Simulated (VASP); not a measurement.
A run of VASP 6.6.1 is set up as follows.

Contents of POSCAR:

```
K
1.0
    2.6100000000      2.6100000000      2.6100000000
   -2.6100000000      2.6100000000      2.6100000000
   -2.6100000000     -2.6100000000      2.6100000000
K
1
Direct
    0.0000000000      0.0000000000      0.0000000000
```

The input INCAR.step1:

```
SYSTEM = K
PREC = Accurate
ENCUT = 550
ISMEAR = 0
SIGMA = 0.1
LREAL = .False.
LASPH = .True.
NELM = 120
GGA = PE
ALGO = Normal
EDIFF = 1E-5
LWAVE = .True.
LCHARG = .False.
GGA_COMPAT = .False.
IBRION = 2
ISIF = 3
EDIFFG = -0.005
NELMIN = 4
NSW = 100
```

The input INCAR.step2:

```
SYSTEM = K
PREC = Accurate
ENCUT = 550
EDIFF = 1E-7
ISMEAR = 0
SIGMA = 0.1
LREAL = .False.
LASPH = .True.
NELM = 120
ALGO = Normal
ISIF = 3
LWAVE = .False.
LCHARG = .False.
METAGGA = R2SCAN
LMIXTAU = .True.
IBRION = 2
NSW = 60
EDIFFG = -0.03
ISTART = 1
GGA_COMPAT = .False.
NELMIN = 4
```

File KPOINTS:

```
Automatic mesh
0
Gamma
  6 6 6
  0 0 0
```

Potentials or basis: VASP PAW PBE potentials, release 64 (K_sv).

The run is started by

```sh
$ cat potpaw_PBE.64/K_sv/POTCAR > POTCAR
$ cp INCAR.step1 INCAR
$ mpirun -np 1 vasp_std > vasp.out
$ cp INCAR.step2 INCAR
$ mpirun -np 1 vasp_std > vasp.out
```

Q: Predict the relaxed volume.

A: 76.23 Å³/atom.

Q: What does it give for the relaxed cell?

A: a = 4.626 Å, b = 4.626 Å, c = 4.626 Å, α = 70.53°, β = 109.47°, γ = 70.53°.

Q: Estimate the band gap on the k mesh.

A: Zero (an odd number of electrons rules out a gap without spin polarisation).

Final structure:
```
CELL_PARAMETERS angstrom
2.67110 2.67110 2.67110
-2.67110 2.67110 2.67110
-2.67110 -2.67110 2.67110
ATOMIC_POSITIONS crystal
K 0.00000 0.00000 0.00000
```

Caveat: the PAW data sets were made with another functional, which shifts forces and pressure a little.

Timing: the r2SCAN cell relaxation behind this took 3.9 min (wall time) on one MPI rank of Intel Xeon (Emerald Rapids). The host was shared, so the time is rough.
